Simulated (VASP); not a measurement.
# Mg15GaO16 (a cell with a defect) in VASP: settings compared

The runs below take Mg15GaO16 (a cell with a defect) through single point, with PBEsol, HSE06.

All numbers are computed with VASP 6.6.1; they aren't measurements. Logs are shortened: lines on timing, memory, paths and dates and some standing lists are left out, and cuts for length are marked.

### Step 1. The cell of the first run

The cell holds a defect, 64 atoms: a = 8.429 Å, b = 8.429 Å, c = 8.429 Å, α = 90.00°, β = 90.00°, γ = 90.00°.

### Step 2. Single point, PBEsol

INCAR

```
SYSTEM = Mg15GaO16
PREC = Accurate
ENCUT = 520
EDIFF = 1E-6
ISMEAR = -1
SIGMA = 0.05
LREAL = Auto
LASPH = .True.
NELM = 120
ALGO = Normal
ISIF = 2
LWAVE = .False.
LCHARG = .False.
GGA = PS
NBANDS = 177
ISYM = -1
GGA_COMPAT = .False.
```

KPOINTS

```
explicit points
1
Reciprocal
  0.25000000   0.25000000   0.25000000 1
```

POSCAR

```
Mg15GaO16
1.0
    8.4288080000      0.0000000000      0.0000000000
    0.0000000000      8.4288080000      0.0000000000
    0.0000000000      0.0000000000      8.4288080000
O Mg Ga
32 30 2
Direct
    0.2512370000      0.9795550000      0.9997890000
    0.2520890000      0.9963350000      0.4996930000
    0.2524260000      0.5197530000      0.9993580000
    0.2592290000      0.5029690000      0.4995670000
    0.7494770000      0.9965280000      0.9996840000
    0.7482400000      0.9987440000      0.4996730000
    0.7486660000      0.5032570000      0.9996220000
    0.7420350000      0.5009580000      0.4996080000
    0.9800430000      0.2506550000      0.9999070000
    0.9969750000      0.2515220000      0.4997170000
    0.9970650000      0.7489700000      0.9997210000
    0.9993070000      0.7476920000      0.4996830000
    0.5202200000      0.2519250000      0.9993980000
    0.5035760000      0.2587030000      0.4996010000
    0.5037850000      0.7481000000      0.9996480000
    0.5015240000      0.7413910000      0.4995960000
    0.0001650000      0.9995870000      0.2505380000
    0.0003000000      0.9997660000      0.7489700000
    0.0003170000      0.4997460000      0.2516620000
    0.0004180000      0.4997970000      0.7476660000
    0.5003290000      0.9996910000      0.2516300000
    0.5004280000      0.9998240000      0.7476380000
    0.5003270000      0.4997860000      0.2577350000
    0.5005790000      0.5000510000      0.7412620000
    0.2507670000      0.2500840000      0.2703100000
    0.2513430000      0.2506250000      0.7292580000
    0.2508700000      0.7489660000      0.2536230000
    0.2509350000      0.7490290000      0.7455950000
    0.7494970000      0.2502920000      0.2536930000
    0.7495390000      0.2503880000      0.7456420000
    0.7496590000      0.7490860000      0.2514250000
    0.7498460000      0.7492380000      0.7478620000
    0.0003360000      0.9997450000      0.9996860000
    0.0007150000      0.0002000000      0.4996970000
    0.0004500000      0.4995770000      0.9995960000
    0.0005410000      0.4991990000      0.4996800000
    0.5000280000      0.9999410000      0.9997140000
    0.4996430000      0.0002290000      0.4996440000
    0.5001290000      0.4995640000      0.9996430000
    0.2481520000      0.2479060000      0.4997400000
    0.2498350000      0.7498520000      0.9998350000
    0.2486750000      0.7511910000      0.4995920000
    0.7503670000      0.2490890000      0.9994820000
    0.7517920000      0.2481440000      0.4996830000
    0.7506820000      0.7502130000      0.9997580000
    0.7518360000      0.7513220000      0.4996450000
    0.2497700000      0.9999090000      0.2490820000
    0.2499250000      0.9997360000      0.7503210000
    0.2486510000      0.4991160000      0.2474740000
    0.2488400000      0.4995690000      0.7517070000
    0.7506920000      0.0002060000      0.2487540000
    0.7507260000      0.0001340000      0.7505880000
    0.7519190000      0.4992290000      0.2474990000
    0.7519100000      0.4993640000      0.7518090000
    0.0002770000      0.2492010000      0.2489050000
    0.0004270000      0.2493230000      0.7504080000
    0.0007420000      0.7501760000      0.2487510000
    0.0007610000      0.7502550000      0.7505990000
    0.4998450000      0.2481720000      0.2475440000
    0.4999590000      0.2482640000      0.7516590000
    0.4997920000      0.7513060000      0.2475950000
    0.4998860000      0.7513800000      0.7517780000
    0.4996660000      0.4990770000      0.4996560000
    0.2489540000      0.2485420000      0.9996200000
```

Potentials or basis: VASP PAW PBE potentials, release 64 (O, Mg, Ga_d).

The run is started by

```
cat potpaw_PBE.64/O/POTCAR potpaw_PBE.64/Mg/POTCAR potpaw_PBE.64/Ga_d/POTCAR > POTCAR
mpirun -np 1 vasp_std > vasp.out
```

OUTCAR:

```text
SYSTEM = Mg15GaO16
   PREC = Accurate
   ENCUT = 520
   EDIFF = 1E-6
   ISMEAR = -1
   LREAL = Auto
   LASPH = .True.
   NELM = 120
   ISIF = 2
   GGA = PS
   ISYM = -1

 ion  position               nearest neighbor table
   1  0.251  0.980  1.000-  41 1.94  37 2.10  47 2.11  48 2.11  33 2.12  64 2.27
   2  0.252  0.996  0.500-  42 2.07  38 2.09  47 2.11  48 2.11  34 2.12  40 2.12
   3  0.252  0.520  0.999-  41 1.94  50 2.09  39 2.09  49 2.10  35 2.13  64 2.29
   4  0.259  0.503  0.500-  63 2.03  42 2.09  49 2.13  50 2.13  40 2.15  36 2.18
   5  0.749  0.997  1.000-  45 2.08  51 2.10  52 2.10  37 2.10  33 2.11  43 2.13
   6  0.748  0.999  0.500-  46 2.09  38 2.10  44 2.10  52 2.12  51 2.12  34 2.13
[... 67 lines left out ...]
                            55 2.97  45 2.97  39 2.98  57 2.98  36 2.98  59 3.00  44 3.00  61 3.01
  54  0.752  0.499  0.752-   7 2.09  20 2.09  30 2.10  32 2.11  24 2.12   8 2.13  35 2.96  43 2.97
                            56 2.97  45 2.97  39 2.98  58 2.98  36 2.98  60 3.00  44 3.00  62 3.00
  55  0.000  0.249  0.249-  17 2.10   9 2.11  19 2.11  29 2.11  10 2.11  25 2.12  64 2.97  49 2.97
                            53 2.97  51 2.97  33 2.97  40 2.97  47 2.97  44 2.98  43 2.98  35 2.98
  56  0.000  0.249  0.750-  18 2.10   9 2.11  20 2.11  10 2.11  30 2.12  26 2.12  64 2.97  40 2.97
                            54 2.97  50 2.97  33 2.97  52 2.97  48 2.97  43 2.97  44 2.98  35 2.98
  57  0.001  0.750  0.249-  11 2.10  17 2.10  27 2.11  19 2.11  12 2.12  31 2.12  41 2.97  33 2.97
                            47 2.97  42 2.97  49 2.97  45 2.97  35 2.98  53 2.98  46 2.98  51 2.98
  58  0.001  0.750  0.751-  11 2.10  18 2.10  28 2.11  20 2.11  32 2.12  12 2.12  41 2.97  33 2.97
                            48 2.97  50 2.97  42 2.97  45 2.98  35 2.98  54 2.98  46 2.98  52 2.98
  59  0.500  0.248  0.248-  21 2.09  13 2.10  29 2.10  25 2.11  23 2.12  14 2.13  37 2.96  47 2.97
                            43 2.97  64 2.97  51 2.97  39 2.98  38 2.98  49 2.99  63 3.00  53 3.00
  60  0.500  0.248  0.752-  22 2.09  13 2.10  26 2.10  30 2.10  24 2.12  14 2.13  37 2.96  43 2.97
                            48 2.97  52 2.97  64 2.97  39 2.98  38 2.98  50 2.99  63 3.00  54 3.00
  61  0.500  0.751  0.248-  15 2.09  21 2.09  27 2.10  31 2.11  23 2.12  16 2.13  37 2.96  41 2.97
                            47 2.97  45 2.97  39 2.98  51 2.98  38 2.99  42 3.00  49 3.00  46 3.00
  62  0.500  0.751  0.752-  15 2.09  22 2.09  28 2.10  32 2.11  24 2.12  16 2.13  37 2.96  41 2.97
                            48 2.97  45 2.97  52 2.98  39 2.98  38 2.99  50 3.00  42 3.00  54 3.00
  63  0.500  0.499  0.500-  14 2.03   4 2.03  24 2.04  23 2.04  16 2.04   8 2.04  40 3.00  60 3.00
                            50 3.00  59 3.00  44 3.00  42 3.00  49 3.00  61 3.01  54 3.01  53 3.01
  64  0.249  0.249  1.000-   9 2.27   1 2.27  26 2.28  25 2.28   3 2.29  13 2.29  33 2.96  56 2.97
                            55 2.97  47 2.97  48 2.97  49 2.97  59 2.97  50 2.97  60 2.97  35 2.98

IMPORTANT INFORMATION: All symmetrisations will be switched off!
NOSYMM: (Re-)initialisation of all symmetry stuff for point group C_1.

----------------------------------------------------------------------------------------

                                     Primitive cell

  volume of cell :     598.8230

  direct lattice vectors                    reciprocal lattice vectors
     8.428808000  0.000000000  0.000000000     0.118640738  0.000000000  0.000000000
     0.000000000  8.428808000  0.000000000     0.000000000  0.118640738  0.000000000
     0.000000000  0.000000000  8.428808000     0.000000000  0.000000000  0.118640738

  length of vectors
     8.428808000  8.428808000  8.428808000     0.118640738  0.118640738  0.118640738

  position of ions in fractional coordinates (direct lattice)
     0.251237000  0.979555000  0.999789000
     0.252089000  0.996335000  0.499693000
     0.252426000  0.519753000  0.999358000
     0.259229000  0.502969000  0.499567000
     0.749477000  0.996528000  0.999684000
     0.748240000  0.998744000  0.499673000
[... 56 lines left out ...]
     0.499666000  0.499077000  0.499656000
     0.248954000  0.248542000  0.999620000

  ion indices of the primitive-cell ions
   primitive index   ion index
                 1           1
                 2           2
                 3           3
                 4           4
                 5           5
                 6           6
[... 56 lines left out ...]
                63          63
                64          64

----------------------------------------------------------------------------------------

 KPOINTS: explicit points

Read explicit list of k-points.

 Found      1 k-points:

 Following reciprocal coordinates:
            Coordinates               Weight
  0.250000  0.250000  0.250000      1.000000
   k-points           NKPTS =      1   k-points in BZ     NKDIM =      1   number of bands    NBANDS=    177
   number of dos      NEDOS =    301   number of ions     NIONS =     64
   total plane-waves  NPLWV = 262144
   dimension x,y,z NGX =    64 NGY =   64 NGZ =   64
   dimension x,y,z NGXF=   128 NGYF=  128 NGZF=  128
   ions per type =              32  30   2
   NGX,Y,Z   is equivalent  to a cutoff of  12.62, 12.62, 12.62 a.u.
   NGXF,Y,Z  is equivalent  to a cutoff of  25.25, 25.25, 25.25 a.u.
 SYSTEM =  Mg15GaO16
   PREC   = accura    normal or accurate (medium, high low for compatibility)
   ISTART =      0    job   : 0-new  1-cont  2-samecut
   ICHARG =      2    charge: 1-file 2-atom 10-const
   ISPIN  =      1    spin polarized calculation?
   LNONCOLLINEAR =      F non collinear calculations
   LSORBIT =      F    spin-orbit coupling
   LASPH  =      T    aspherical Exc in radial PAW
   ENCUT  =  520.0 eV  38.22 Ry    6.18 a.u.  15.67 15.67 15.67*2*pi/ulx,y,z
   NELM   =    120;   NELMIN=  2; NELMDL= -5     # of ELM steps
   EDIFF  = 0.1E-05   stopping-criterion for ELM
   LREAL  =      T    real-space projection
   EDIFFG = 0.1E-04   stopping-criterion for IOM
   NSW    =      0    number of steps for IOM
   IBRION =     -1    ionic relax: 0-MD 1-quasi-New 2-CG
   NFREE  =      0    steps in history (QN), initial steepest desc. (CG)
   ISIF   =      2    stress and relaxation
   ISYM   =     -1    0-nonsym 1-usesym 2-fastsym
   POTIM  = 0.5000    time-step for ionic-motion
   TEBEG  =    0.0;   TEEND  =   0.0 temperature during run
   PSTRESS=    0.0 pullay stress
   NELECT =     278.0000    total number of electrons
   NUPDOWN=      -1.0000    fix difference up-down
   EMIN   =  10.00;   EMAX   =-10.00  energy-range for DOS
   EFERMI =   0.00;   METHOD = LEGACY
   ISMEAR =    -1;   SIGMA  =   0.05  broadening in eV -4-tet -1-fermi 0-gaus
   EFERMI_NEDOS =   21; number of points for ismear=-14 and -15
   IALGO  =     38    algorithm
   IMIX   =      4    mixing-type and parameters
     AMIX     =   0.40;   BMIX     =  1.00
     AMIX_MAG =   1.60;   BMIX_MAG =  1.00
  volume/ion in A,a.u.               =       9.36        63.14
  Fermi-wavevector in a.u.,A,eV,Ry     =   1.267623  2.395461 21.862783  1.606869
  Thomas-Fermi vector in A             =   2.400762
   LORBIT       =      0    0 simple, 1 ext, 2 COOP (PROOUT), +10 PAW based schemes
   GGA     = PS    functional components
   LHFCALC =     F    Hartree Fock is set to
   AEXX    =    0.0000 exact exchange contribution
   IVDW    =     0    specifies the selected vdW correction
   LEPSILON=     F    determine dielectric tensor
   LRPA    =     F    only Hartree local field effects (RPA)
 non-spin polarized calculation
  energy-cutoff  :      520.00
  volume of cell :      598.82
 maximum number of plane-waves:     16125
 NGX is ok and might be reduce to    64

 number of electron     277.9999947 magnetization

 Free energy of the ion-electron system (eV)
  ---------------------------------------------------
  ext. energy  EPLUGINS =         0.00000000
  ---------------------------------------------------
  free energy    TOTEN  =      -395.00784078 eV

  energy without entropy =     -395.00783810  energy(sigma->0) =     -395.00783944

 E-fermi :   7.7104     XC(G=0): -11.4264

 val. band max:        7.0143238502   @ k =   0.2500   0.2500   0.2500
 cond. band min:       8.4064261192   @ k =   0.2500   0.2500   0.2500
 fundamental gap:      1.3921022690
 Fermi energy:         7.7103745876

 k-point     1 :       0.2500    0.2500    0.2500
  band No.  band energies     occupation
      1     -14.2144      2.00000
      2     -13.6653      2.00000
      3     -13.5718      2.00000
      4     -13.5623      2.00000
      5     -13.3200      2.00000
      6     -13.2868      2.00000
[... 143 lines left out ...]
    150      11.3749      0.00000
    151      11.5358      0.00000
 [bands above 151 left out]

------------------------ aborting loop because EDIFF is reached ----------------------------------------

  FORCE on cell =-STRESS in cart. coord.  units (eV):
  Direction    XX          YY          ZZ          XY          YZ          ZX
  --------------------------------------------------------------------------------------
  -------------------------------------------------------------------------------------
  Total       10.7860860     10.7958780     10.9833823     -0.4109825     -0.6711960     -0.6799145
  in kB       28.8586479     28.8848466     29.3865228     -1.0996016     -1.7958143     -1.8191411
  external PRESSURE =      29.0433391 kB  Pullay stress =       0.0000000 kB

 VOLUME and BASIS-vectors are now :
 -----------------------------------------------------------------------------
  energy-cutoff  :      520.00
  volume of cell :      598.82
      direct lattice vectors                 reciprocal lattice vectors
     8.428808000  0.000000000  0.000000000     0.118640738  0.000000000  0.000000000
     0.000000000  8.428808000  0.000000000     0.000000000  0.118640738  0.000000000
     0.000000000  0.000000000  8.428808000     0.000000000  0.000000000  0.118640738

 POSITION                                       TOTAL-FORCE (eV/Angst)
 -----------------------------------------------------------------------------------
      2.11763      8.25648      8.42703         0.000163     -0.008553      0.003948
      2.12481      8.39792      4.21182         0.001371      0.002910     -0.001989
      2.12765      4.38090      8.42340         0.009233      0.005524      0.003810
      2.18499      4.23943      4.21075        -0.041554      0.012336      0.002354
      6.31720      8.39954      8.42614         0.004833     -0.006078     -0.000947
      6.30677      8.41822      4.21165        -0.003580     -0.003810      0.000641
[... 56 lines left out ...]
      4.21159      4.20662      4.21150        -0.006422     -0.002458     -0.010106
      2.09839      2.09491      8.42561        -0.000790     -0.008501     -0.001974
 -----------------------------------------------------------------------------------
    total drift:                                0.019113     -0.019047      0.000647

  FREE ENERGIE OF THE ION-ELECTRON SYSTEM (eV)
  ---------------------------------------------------
  free  energy   TOTEN  =      -395.0078407806 eV

  energy  without entropy=     -395.0078380952  energy(sigma->0) =     -395.00783944
```

Run time: 4.9 min. Hardware: 1 thread of AMD EPYC 7R13 (Zen 3), shared host; peak memory 0.56 GiB.

Results:

- Free energy: -395.0078 eV
- Pressure: 2.9 GPa
- Largest force: 0.044 eV/Å
- Band gap on the k mesh: 1.39 eV

Forces on the atoms (eV/Å):
```
O    0.000 -0.009  0.004
O    0.001  0.003 -0.002
O    0.009  0.006  0.004
O   -0.042  0.012  0.002
O    0.005 -0.006 -0.001
O   -0.004 -0.004  0.001
O   -0.004  0.004  0.001
O    0.037  0.003  0.002
O   -0.009  0.000 -0.006
O   -0.008  0.003 -0.001
O   -0.006  0.003 -0.003
O   -0.005 -0.001  0.000
O    0.006  0.004  0.002
O    0.010 -0.041  0.000
O    0.005 -0.004  0.001
O    0.001  0.039  0.004
O   -0.001 -0.001 -0.001
O    0.000 -0.005 -0.005
O   -0.004  0.000  0.006
O   -0.007  0.006 -0.006
O    0.003  0.000  0.011
O    0.001 -0.006 -0.004
O    0.004  0.003 -0.037
O    0.001  0.001  0.044
O    0.006  0.011  0.003
O    0.000  0.011 -0.011
O    0.001 -0.001  0.007
O    0.002 -0.002 -0.005
O    0.003  0.001  0.002
O    0.003 -0.001 -0.004
O   -0.001 -0.002  0.009
O   -0.007 -0.004 -0.003
Mg   0.005  0.004  0.006
Mg  -0.003 -0.006 -0.001
Mg   0.001 -0.005  0.004
Mg   0.013 -0.003 -0.002
Mg  -0.004  0.001 -0.005
Mg   0.003  0.002  0.000
Mg  -0.002 -0.001 -0.004
Mg   0.002 -0.013  0.003
Mg  -0.008  0.004 -0.008
Mg   0.004 -0.004  0.001
Mg  -0.003  0.004  0.010
Mg  -0.005  0.003 -0.001
Mg   0.003 -0.002 -0.004
Mg  -0.003 -0.003  0.000
Mg   0.001 -0.007 -0.006
Mg   0.002  0.009  0.006
Mg   0.004  0.005  0.000
Mg   0.002 -0.010 -0.002
Mg  -0.001 -0.002  0.004
Mg   0.000  0.007 -0.001
Mg  -0.005  0.000 -0.001
Mg   0.002  0.001 -0.004
Mg   0.002  0.002  0.007
Mg   0.002  0.003  0.003
Mg  -0.001 -0.003  0.003
Mg   0.004 -0.004  0.001
Mg  -0.006  0.001 -0.004
Mg  -0.004  0.004  0.002
Mg   0.000 -0.002 -0.003
Mg   0.001  0.003 -0.003
Ga  -0.006 -0.002 -0.010
Ga  -0.001 -0.009 -0.002
```

Caveat: the PAW data sets were made with another functional, which shifts forces and pressure a little.

### Step 3. Single point, HSE06

POSCAR is that of step 2.

INCAR.step1

```
ALGO = Normal
EDIFF = 1E-5
ENCUT = 520
GGA = PE
GGA_COMPAT = False
ISIF = 2
ISMEAR = -1
ISYM = -1
LASPH = True
LCHARG = False
LREAL = Auto
LWAVE = True
NBANDS = 177
NELM = 120
PREC = Accurate
SIGMA = 0.05
```

INCAR.step2

```
ALGO = Normal
EDIFF = 1E-6
ENCUT = 520
GGA = PE
GGA_COMPAT = False
HFSCREEN = 0.2079
ISIF = 2
ISMEAR = -1
ISTART = 1
ISYM = -1
LASPH = True
LCHARG = False
LHFCALC = True
LREAL = Auto
LWAVE = False
NBANDS = 177
NELM = 120
PREC = Accurate
PRECFOCK = Fast
SIGMA = 0.05
```

KPOINTS is that of step 2.

Potentials or basis: VASP PAW PBE potentials, release 64 (O, Mg, Ga_d).

The run is started by

```
cat potpaw_PBE.64/O/POTCAR potpaw_PBE.64/Mg/POTCAR potpaw_PBE.64/Ga_d/POTCAR > POTCAR
cp INCAR.step1 INCAR
mpirun -np 1 vasp_std > vasp.out
cp INCAR.step2 INCAR
mpirun -np 1 vasp_std > vasp.out
```

Wall time 28 min (1 thread of AMD EPYC 7R13 (Zen 3), shared host); peak memory 0.79 GiB.

It converged, with:

| Item | Value |
| --- | --- |
| Free energy | -449.5395 eV |
| Pressure | 1.7 GPa |
| Largest force | 0.237 eV/Å |
| Band gap on the k mesh | 2.39 eV |

Forces on the atoms (eV/Å):
```
O   -0.002 -0.225  0.001
O    0.005 -0.021  0.001
O    0.017  0.222  0.007
O    0.065  0.036  0.002
O    0.005 -0.031 -0.001
O   -0.007 -0.009  0.001
O   -0.011  0.031  0.000
O   -0.062  0.008  0.002
O   -0.226 -0.002 -0.009
O   -0.032  0.007  0.002
O   -0.031  0.003 -0.003
O   -0.010 -0.005  0.000
O    0.223  0.012  0.005
O    0.035  0.065 -0.001
O    0.032 -0.010  0.000
O    0.005 -0.060  0.003
O   -0.011 -0.011  0.009
O   -0.010 -0.014 -0.016
O   -0.012  0.011  0.020
O   -0.018  0.014 -0.020
O    0.013 -0.006  0.025
O    0.009 -0.017 -0.018
O    0.013  0.012  0.074
O    0.010  0.010 -0.065
O    0.015  0.021  0.228
O    0.003  0.015 -0.236
O    0.006 -0.009  0.039
O    0.007 -0.005 -0.036
O   -0.004  0.007  0.034
O   -0.001  0.005 -0.035
O   -0.006 -0.007  0.020
O   -0.013 -0.010 -0.014
Mg   0.003  0.002  0.006
Mg   0.005  0.001 -0.001
Mg  -0.002 -0.005  0.004
Mg   0.018 -0.010 -0.003
Mg  -0.004 -0.002 -0.005
Mg  -0.003  0.007  0.000
Mg   0.000  0.001 -0.003
Mg  -0.019 -0.034  0.002
Mg  -0.008  0.005 -0.008
Mg  -0.016  0.017  0.000
Mg  -0.002  0.005  0.010
Mg   0.016 -0.017 -0.002
Mg   0.004 -0.002 -0.004
Mg   0.017  0.017  0.000
Mg   0.000 -0.009 -0.007
Mg   0.000  0.006  0.007
Mg  -0.015  0.006 -0.020
Mg  -0.019 -0.008  0.019
Mg   0.000  0.005 -0.005
Mg   0.001  0.014  0.006
Mg   0.017 -0.007 -0.029
Mg   0.023 -0.006  0.024
Mg   0.000  0.001  0.006
Mg   0.000  0.001  0.003
Mg   0.007 -0.002 -0.005
Mg   0.012 -0.004  0.009
Mg  -0.004 -0.019 -0.025
Mg  -0.002 -0.017  0.023
Mg  -0.007  0.020 -0.032
Mg  -0.006  0.024  0.025
Ga  -0.017 -0.012 -0.010
Ga  -0.007 -0.015 -0.002
```

Stress tensor (GPa, compression positive):
```
 1.67 -0.07 -0.16
-0.07  1.67 -0.15
-0.16 -0.15  1.72
```

Levels at points of the mesh, in eV from the valence-band top:
```tsv
k point	band 137	band 138	band 139	band 140	band 141	band 142
(0.25, 0.25, 0.25)	-4.75	-4.75	0.00	2.39	3.62	4.03
```

Caveat: the PAW data sets were made with another functional, which shifts forces and pressure a little.
